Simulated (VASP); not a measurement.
# AlH6C16Cl3 in VASP: a series of runs

The runs below take AlH6C16Cl3 through single point, with r2SCAN.

All numbers are computed with VASP 6.6.1; they aren't measurements. Logs are shortened: lines on timing, memory, paths and dates and some standing lists are left out, and cuts for length are marked.

## (1) The cell of the first run

The cell holds a slab with vacuum, 26 atoms: a = 5.049 Å, b = 5.049 Å, c = 16.776 Å, α = 90.00°, β = 90.00°, γ = 60.00°.

## (2) Single point, r2SCAN

Input file POSCAR:

```
AlH6C16Cl3
1.0
    5.0487420000      0.0000000000      0.0000000000
    2.5243710000      4.3723390000      0.0000000000
    0.0000000000      0.0000000000     16.7764260000
H C Al Cl
6 16 1 3
Direct
    0.1666667000      0.1666667000      0.0596075000
    0.6666667000      0.1666667000      0.0596075000
    0.1666667000      0.6666667000      0.0596075000
    0.6666667000      0.6666667000      0.0596075000
    0.0060059626      0.4881401398      0.3443206911
    0.5072055784      0.4857163161      0.3446040858
    0.1666667000      0.1666667000      0.1251757000
    0.6666667000      0.1666667000      0.1251757000
    0.1666667000      0.6666667000      0.1251757000
    0.6666667000      0.6666667000      0.1251757000
   -0.1666667000      0.3333333000      0.1558905000
    0.3333333000      0.3333333000      0.1558905000
   -0.1666667000      0.8333333000      0.1558905000
    0.3333333000      0.8333333000      0.1558905000
   -0.1628108665      0.3256050513      0.2491619989
    0.3373479225      0.3253361224      0.2491572402
   -0.1647689189      0.8288802207      0.2524372940
    0.3358294864      0.8290764242      0.2530804980
    0.0040004935     -0.0081299832      0.2693102688
    0.5037812129     -0.0074294250      0.2705951676
    0.0048213712      0.4907995888      0.2791859341
    0.5046436690      0.4903371976      0.2794425518
    0.9517124628      0.1928022030      0.5658143184
    1.0410961406      0.0048963925      0.4520891583
    0.7108387573      0.6713776438      0.5653061617
    1.0446162551      0.0054642705      0.6794867194
```

Input file INCAR.step1:

```
SYSTEM = AlH6C16Cl3
  ALGO = Normal
  EDIFF = 1E-5
  ENCUT = 580
  GGA = PE
  GGA_COMPAT = .FALSE.
  ISMEAR = 0
  LASPH = .TRUE.
  LCHARG = .FALSE.
  LREAL = .FALSE.
  LWAVE = .TRUE.
  NBANDS = 66
  NELM = 120
  NELMDL = -8
  PREC = Accurate
  SIGMA = 0.05
```

Input file INCAR.step2:

```
SYSTEM = AlH6C16Cl3
  ALGO = Normal
  EDIFF = 1E-6
  ENCUT = 580
  GGA_COMPAT = .FALSE.
  ISIF = 2
  ISMEAR = 0
  ISTART = 1
  LASPH = .TRUE.
  LCHARG = .FALSE.
  LMIXTAU = .TRUE.
  LREAL = .FALSE.
  LWAVE = .FALSE.
  METAGGA = R2SCAN
  NBANDS = 66
  NELM = 120
  PREC = Accurate
  SIGMA = 0.05
```

Input file KPOINTS:

```
k-points
0
G
  3 3 1
  0 0 0
```

Potentials or basis: VASP PAW PBE potentials, release 64 (H, C, Al, Cl).

Run with:

```
$ cat potpaw_PBE.64/H/POTCAR potpaw_PBE.64/C/POTCAR potpaw_PBE.64/Al/POTCAR potpaw_PBE.64/Cl/POTCAR > POTCAR
$ cp INCAR.step1 INCAR
$ mpirun -np 1 vasp_std > vasp.out
$ cp INCAR.step2 INCAR
$ mpirun -np 1 vasp_std > vasp.out
```

OUTCAR:

```text
SYSTEM = AlH6C16Cl3
   EDIFF = 1E-6
   ENCUT = 580
   ISIF = 2
   ISMEAR = 0
   ISTART = 1
   LASPH = .TRUE.
   LREAL = .FALSE.
   METAGGA = R2SCAN
   NELM = 120
   PREC = Accurate

 ion  position               nearest neighbor table
   1  0.167  0.167  0.060-   7 1.10
   2  0.667  0.167  0.060-   8 1.10
   3  0.167  0.667  0.060-   9 1.10
   4  0.667  0.667  0.060-  10 1.10
   5  0.006  0.488  0.344-  21 1.09
   6  0.507  0.486  0.345-  22 1.09
   7  0.167  0.167  0.125-   1 1.10  12 1.55  11 1.55  14 1.55
   8  0.667  0.167  0.125-   2 1.10  11 1.55  12 1.55  13 1.55
   9  0.167  0.667  0.125-   3 1.10  14 1.55  13 1.55  12 1.55
  10  0.667  0.667  0.125-   4 1.10  13 1.55  14 1.55  11 1.55
  11  0.833  0.333  0.156-   8 1.55   7 1.55  10 1.55  15 1.57
  12  0.333  0.333  0.156-   7 1.55   8 1.55   9 1.55  16 1.57
  13  0.833  0.833  0.156-  10 1.55   9 1.55   8 1.55  17 1.62
  14  0.333  0.833  0.156-   9 1.55  10 1.55   7 1.55  18 1.63
  15  0.837  0.326  0.249-  19 1.50  21 1.54  22 1.54  11 1.57
  16  0.337  0.325  0.249-  20 1.50  21 1.54  22 1.54  12 1.57
  17  0.835  0.829  0.252-  19 1.48  20 1.48  21 1.54  13 1.62
  18  0.336  0.829  0.253-  19 1.48  20 1.48  22 1.55  14 1.63
  19  0.004  0.992  0.269-  18 1.48  17 1.48  15 1.50
  20  0.504  0.993  0.271-  18 1.48  17 1.48  16 1.50
  21  0.005  0.491  0.279-   5 1.09  16 1.54  15 1.54  17 1.54
  22  0.505  0.490  0.279-   6 1.09  16 1.54  15 1.54  18 1.55
  23  0.952  0.193  0.566-  26 2.08  24 2.08  25 2.09
  24  0.041  0.005  0.452-  23 2.08
  25  0.711  0.671  0.565-  23 2.09
  26  0.045  0.005  0.679-  23 2.08

  LATTYP: Found a hexagonal cell.
 ALAT       =     5.0487421480
 C/A-ratio  =     3.3228922192

  Lattice vectors:

 A1 = (  -2.5243710000,  -4.3723390000,   0.0000000000)
 A2 = (   5.0487420000,   0.0000000000,   0.0000000000)
 A3 = (   0.0000000000,   0.0000000000,  16.7764260000)

Analysis of symmetry for initial positions (statically):
=====================================================================
 Subroutine PRICEL returns:
 Original cell was already a primitive cell.

 Routine SETGRP: Setting up the symmetry group for a
 hexagonal supercell.

 Subroutine GETGRP returns: Found  1 space group operations
 (whereof  1 operations were pure point group operations)
 out of a pool of 24 trial point group operations.

The static configuration has the point symmetry C_1 .

Analysis of symmetry for dynamics (positions and initial velocities):
=====================================================================
 Subroutine PRICEL returns:
 Original cell was already a primitive cell.

 Routine SETGRP: Setting up the symmetry group for a
 hexagonal supercell.

 Subroutine GETGRP returns: Found  1 space group operations
 (whereof  1 operations were pure point group operations)
 out of a pool of 24 trial point group operations.

The dynamic configuration has the point symmetry C_1 .

 Subroutine INISYM returns: Found  1 space group operations
 (whereof  1 operations are pure point group operations),
 and found     1 'primitive' translations

----------------------------------------------------------------------------------------

                                     Primitive cell

  volume of cell :     370.3364

  direct lattice vectors                    reciprocal lattice vectors
     5.048742000  0.000000000  0.000000000     0.198069143 -0.114355268  0.000000000
     2.524371000  4.372339000  0.000000000     0.000000000  0.228710537  0.000000000
     0.000000000  0.000000000 16.776426000     0.000000000  0.000000000  0.059607452

  length of vectors
     5.048742000  5.048742148 16.776426000     0.228710544  0.228710537  0.059607452

  position of ions in fractional coordinates (direct lattice)
     0.166666700  0.166666700  0.059607500
     0.666666700  0.166666700  0.059607500
     0.166666700  0.666666700  0.059607500
     0.666666700  0.666666700  0.059607500
     0.006005963  0.488140140  0.344320691
     0.507205578  0.485716316  0.344604086
[... 18 lines left out ...]
     0.710838757  0.671377644  0.565306162
     0.044616255  0.005464270  0.679486719

  ion indices of the primitive-cell ions
   primitive index   ion index
                 1           1
                 2           2
                 3           3
                 4           4
                 5           5
                 6           6
[... 18 lines left out ...]
                25          25
                26          26

----------------------------------------------------------------------------------------

 KPOINTS: k-points

Automatic generation of k-mesh.
 Grid dimensions read from file:
 generate k-points for:    3    3    1

 Generating k-lattice:

  Cartesian coordinates                     Fractional coordinates (reciprocal lattice)
     0.066023048 -0.038118423  0.000000000     0.333333333  0.000000000  0.000000000
     0.000000000  0.076236846  0.000000000     0.000000000  0.333333333  0.000000000
     0.000000000  0.000000000  0.059607452     0.000000000  0.000000000  1.000000000

  Length of vectors
     0.076236848  0.076236846  0.059607452

  Shift w.r.t. Gamma in fractional coordinates (k-lattice)
     0.000000000  0.000000000  0.000000000

 Subroutine IBZKPT returns following result:
 ===========================================

 Found      5 irreducible k-points:

 Following reciprocal coordinates:
            Coordinates               Weight
  0.000000  0.000000  0.000000      1.000000
  0.333333  0.000000  0.000000      2.000000
  0.333333  0.333333  0.000000      2.000000
  0.000000  0.333333  0.000000      2.000000
 -0.333333  0.333333  0.000000      2.000000
   k-points           NKPTS =      5   k-points in BZ     NKDIM =      5   number of bands    NBANDS=     66
   number of dos      NEDOS =    301   number of ions     NIONS =     26
   total plane-waves  NPLWV = 224000
   dimension x,y,z NGX =    40 NGY =   40 NGZ =  140
   dimension x,y,z NGXF=    80 NGYF=   80 NGZF=  280
   ions per type =               6  16   1   3
   NGX,Y,Z   is equivalent  to a cutoff of  13.17, 13.17, 13.87 a.u.
   NGXF,Y,Z  is equivalent  to a cutoff of  26.34, 26.34, 27.75 a.u.
 SYSTEM =  AlH6C16Cl3
   PREC   = accura    normal or accurate (medium, high low for compatibility)
   ISTART =      1    job   : 0-new  1-cont  2-samecut
   ICHARG =      0    charge: 1-file 2-atom 10-const
   ISPIN  =      1    spin polarized calculation?
   LNONCOLLINEAR =      F non collinear calculations
   LSORBIT =      F    spin-orbit coupling
   LASPH  =      T    aspherical Exc in radial PAW
   ENCUT  =  580.0 eV  42.63 Ry    6.53 a.u.   9.91  9.91 32.94*2*pi/ulx,y,z
   NELM   =    120;   NELMIN=  2; NELMDL=  0     # of ELM steps
   EDIFF  = 0.1E-05   stopping-criterion for ELM
   LREAL  =      F    real-space projection
   EDIFFG = 0.1E-04   stopping-criterion for IOM
   NSW    =      0    number of steps for IOM
   IBRION =     -1    ionic relax: 0-MD 1-quasi-New 2-CG
   NFREE  =      0    steps in history (QN), initial steepest desc. (CG)
   ISIF   =      2    stress and relaxation
   ISYM   =      2    0-nonsym 1-usesym 2-fastsym
   POTIM  = 0.5000    time-step for ionic-motion
   TEBEG  =    0.0;   TEEND  =   0.0 temperature during run
   PSTRESS=    0.0 pullay stress
   NELECT =      94.0000    total number of electrons
   NUPDOWN=      -1.0000    fix difference up-down
   EMIN   =  10.00;   EMAX   =-10.00  energy-range for DOS
   EFERMI =   0.00;   METHOD = LEGACY
   ISMEAR =     0;   SIGMA  =   0.05  broadening in eV -4-tet -1-fermi 0-gaus
   EFERMI_NEDOS =   21; number of points for ismear=-14 and -15
   IALGO  =     38    algorithm
   IMIX   =      4    mixing-type and parameters
     AMIX     =   0.40;   BMIX     =  1.00
     AMIX_MAG =   1.60;   BMIX_MAG =  1.00
  volume/ion in A,a.u.               =      14.24        96.12
  Fermi-wavevector in a.u.,A,eV,Ry     =   1.036538  1.958773 14.618254  1.074411
  Thomas-Fermi vector in A             =   2.170934
   LORBIT       =      0    0 simple, 1 ext, 2 COOP (PROOUT), +10 PAW based schemes
   METAGGA = R2SCAN    functional components
   LHFCALC =     F    Hartree Fock is set to
   AEXX    =    0.0000 exact exchange contribution
   IVDW    =     0    specifies the selected vdW correction
   LEPSILON=     F    determine dielectric tensor
   LRPA    =     F    only Hartree local field effects (RPA)
 non-spin polarized calculation
 Gauss-broadening in eV      SIGMA  =   0.05
  energy-cutoff  :      580.00
  volume of cell :      370.34
 maximum number of plane-waves:     11778
   NGX = 19   NGY = 19   NGZ = 65

 number of electron      94.0000003 magnetization

 Free energy of the ion-electron system (eV)
  ---------------------------------------------------
  ext. energy  EPLUGINS =         0.00000000
  ---------------------------------------------------
  free energy    TOTEN  =      -206.46191415 eV

  energy without entropy =     -206.45334469  energy(sigma->0) =     -206.45762942

 E-fermi :   2.3146     XC(G=0):  -7.3608

 val. band max:        2.2997641581   @ k =  -0.3333   0.3333   0.0000
 cond. band min:       2.5614168037   @ k =   0.3333   0.3333   0.0000
 fundamental gap:      0.2616526457
 Fermi energy:         2.3145985182

 k-point     1 :       0.0000    0.0000    0.0000
  band No.  band energies     occupation
      1     -19.9210      2.00000
      2     -17.0920      2.00000
      3     -16.4154      2.00000
      4     -15.7550      2.00000
      5     -15.5767      2.00000
      6     -14.5508      2.00000
[... 51 lines left out ...]
     58       7.6496      0.00000
     59       7.7732      0.00000

 k-point     2 :       0.3333    0.0000    0.0000
  band No.  band energies     occupation
      1     -19.2194      2.00000
      2     -17.1591      2.00000
      3     -16.4284      2.00000
      4     -16.2786      2.00000
      5     -15.7514      2.00000
      6     -15.6991      2.00000
[... 51 lines left out ...]
     58       8.0536      0.00000
     59       8.1724      0.00000

 k-point     3 :       0.3333    0.3333    0.0000
  band No.  band energies     occupation
      1     -19.2193      2.00000
      2     -17.1592      2.00000
      3     -16.4283      2.00000
      4     -16.2776      2.00000
      5     -15.7498      2.00000
      6     -15.7019      2.00000
[... 51 lines left out ...]
     58       8.0455      0.00000
     59       8.1565      0.00000

 k-point     4 :       0.0000    0.3333    0.0000
  band No.  band energies     occupation
      1     -19.2217      2.00000
      2     -17.1600      2.00000
      3     -16.4300      2.00000
      4     -16.2102      2.00000
      5     -15.7914      2.00000
      6     -15.7329      2.00000
[... 51 lines left out ...]
     58       7.9685      0.00000
     59       8.0836      0.00000

 k-point     5 :      -0.3333    0.3333    0.0000
  band No.  band energies     occupation
      1     -17.9227      2.00000
      2     -17.8286      2.00000
      3     -17.7542      2.00000
      4     -16.1273      2.00000
      5     -15.8709      2.00000
      6     -15.7386      2.00000
[... 51 lines left out ...]
     58       7.9098      0.00000
     59       8.1510      0.00000
 [bands above 59 left out]

------------------------ aborting loop because EDIFF is reached ----------------------------------------

  FORCE on cell =-STRESS in cart. coord.  units (eV):
  Direction    XX          YY          ZZ          XY          YZ          ZX
  --------------------------------------------------------------------------------------
  -------------------------------------------------------------------------------------
  Total        0.8605245     -1.7802115     -3.3725852      0.0348488     -0.0054743     -0.0397565
  in kB        3.7228658     -7.7016846    -14.5907314      0.1507657     -0.0236834     -0.1719975
  external PRESSURE =      -6.1898501 kB  Pullay stress =       0.0000000 kB

 VOLUME and BASIS-vectors are now :
 -----------------------------------------------------------------------------
  energy-cutoff  :      580.00
  volume of cell :      370.34
      direct lattice vectors                 reciprocal lattice vectors
     5.048742000  0.000000000  0.000000000     0.198069143 -0.114355268  0.000000000
     2.524371000  4.372339000  0.000000000     0.000000000  0.228710537  0.000000000
     0.000000000  0.000000000 16.776426000     0.000000000  0.000000000  0.059607452

 POSITION                                       TOTAL-FORCE (eV/Angst)
 -----------------------------------------------------------------------------------
      1.26219      0.72872      1.00000        -0.002573     -0.039034      0.050208
      3.78656      0.72872      1.00000         0.002731     -0.032991      0.042238
      2.52437      2.91489      1.00000         0.011247      0.046866      0.009650
      5.04874      2.91489      1.00000        -0.011962      0.044563      0.021091
      1.26257      2.13431      5.77647        -0.000348      0.000029      0.068244
      3.78688      2.12372      5.78122         0.002296      0.000491      0.056859
[... 18 lines left out ...]
      5.28365      2.93549      9.48382        -0.005812     -0.064819     -0.004843
      0.23905      0.02389     11.39936        -0.005117      0.015003     -0.045818
 -----------------------------------------------------------------------------------
    total drift:                               -0.000658      0.000852     -0.000812

  FREE ENERGIE OF THE ION-ELECTRON SYSTEM (eV)
  ---------------------------------------------------
  free  energy   TOTEN  =      -206.4619141533 eV

  energy  without entropy=     -206.4533446890  energy(sigma->0) =     -206.45762942
```

It took 27 min on 1 thread of Intel Xeon 8259CL, shared host; peak memory 0.61 GiB.

What came out:

* Free energy: -206.4619 eV
* Largest force: 1.661 eV/Å
* Band gap on the k mesh: zero (filled and empty bands touch)

Forces in eV/Å, atoms in the order of the input:
```
H   -0.003 -0.039  0.050
H    0.003 -0.033  0.042
H    0.011  0.047  0.010
H   -0.012  0.045  0.021
H    0.000  0.000  0.068
H    0.002  0.000  0.057
C    0.010  0.018  1.344
C   -0.010  0.011  1.304
C   -0.015 -0.056  1.281
C    0.015 -0.043  1.334
C   -0.015  0.120 -1.128
C    0.018  0.119 -1.072
C    0.018 -0.128 -1.656
C   -0.021 -0.070 -1.601
C    0.014  0.030 -0.007
C   -0.011  0.020 -0.002
C   -0.010 -0.032  0.011
C    0.005 -0.027 -0.015
C    0.005  0.006  0.001
C    0.001  0.012  0.028
C    0.006  0.003 -0.020
C   -0.004  0.000 -0.049
Al   0.002  0.025  0.000
Cl   0.001  0.022  0.050
Cl  -0.006 -0.065 -0.005
Cl  -0.005  0.015 -0.046
```

Caveat: the k points lie up to 0.48 Å⁻¹ apart; there is no dipole correction, which matters where the two faces differ; the PAW data sets were made with another functional, which shifts forces and pressure a little.

(Part 1 of 3 ends here.)

The gap in the log of VASP goes by the Fermi energy; the results here count the filled bands.